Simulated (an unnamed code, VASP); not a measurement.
ZnO in VASP and in the unnamed code

Contents of INCAR:

```
PREC = Accurate ; ENCUT = 600
EDIFF = 1E-7 ; ISMEAR = 0
SIGMA = 0.02 ; LREAL = False
LASPH = True ; NELM = 120
ALGO = Normal ; ISIF = 3
LWAVE = False ; LCHARG = False
IBRION = 2 ; NSW = 100
EDIFFG = -0.005 ; GGA_COMPAT = False
NELMIN = 4
```

File KPOINTS:

```
regular mesh
0
Gamma
  9 9 6
```

POSCAR

```
ZnO
1.0
    3.2493987239      0.0000000000      0.0000000000
   -1.6246993619      2.8140618419      0.0000000000
    0.0000000000      0.0000000000      5.2038000000
Zn O
2 2
Direct
    0.3333333333      0.6666666667      0.0000000000
    0.6666666667      0.3333333333      0.5000000000
    0.3333333333      0.6666666667      0.3821000000
    0.6666666667      0.3333333333      0.8821000000
```

Input for the unnamed code:

```yaml
crystal:
  lattice:
    - [3.2493987239, 0.0, 0.0]
    - [-1.6246993619, 2.8140618419, 0.0]
    - [0.0, 0.0, 5.2038]
  atoms:
    - { symbol: Zn, position: [0.3333333333, 0.6666666667, 0.0] }
    - { symbol: Zn, position: [0.6666666667, 0.3333333333, 0.5] }
    - { symbol: O, position: [0.3333333333, 0.6666666667, 0.3821] }
    - { symbol: O, position: [0.6666666667, 0.3333333333, 0.8821] }
basis:
  ecutwfc: 420
kpoints:
  mp_grid: { grid: [9, 9, 6] }
hamiltonian:
  xc: lda
  pseudopotentials: { kind: paw, paw: { folder: soft_1 } }
scf:
  occupations: { method: gaussian, width: 0.02 }
output:
  forces: true
  stress: true
  eigenvalues: true
relax:
  adjacent_minimum: "off"
  f_tol: 0.005
  max_steps: 80
  cell: { stress_tol: 0.05 }
```

Alike in both runs: task relaxation of cell and atoms; functional LDA; k mesh 9 × 9 × 6; occupations gaussian, width 0.02 eV; no spin polarisation.

|  | VASP | unnamed code |
| --- | --- | --- |
| version | VASP 6.6.1 | unnamed code |
| potentials or method | VASP PAW LDA potentials, release 64 (Zn, O), cutoff 600 eV | scalar-relativistic, plane waves, PAW |
| valence electrons in the cell | 36 | 36 |

```csv
,VASP,unnamed code,unnamed code less VASP
"gap on the k mesh at the Fermi level, each at its own relaxed structure (eV)",0.80,0.79,-0.007
relaxed volume (Å³/atom),11.40,11.33,-0.070
relaxed cell length with the largest relative difference (Å),3.194,3.187,-0.0066
```

LDA's correlation is that of Perdew and Zunger in VASP and of Perdew and Wang (1992) in the unnamed code.

Run times:

- unnamed code: 25 s of wall time on 4 threads of an Arm Neoverse N1, started by `dft run input.yaml --threads 4 --pin off --max-ram 12288MiB --backend cpu --events-out ev --progress --plain --runs-dir out`.

Each time is that of a single run on a shared host, so it is rough. The unnamed code's time covers its whole relaxation, of 9 steps. The unnamed code was a development build. These times show the scale of the cost.
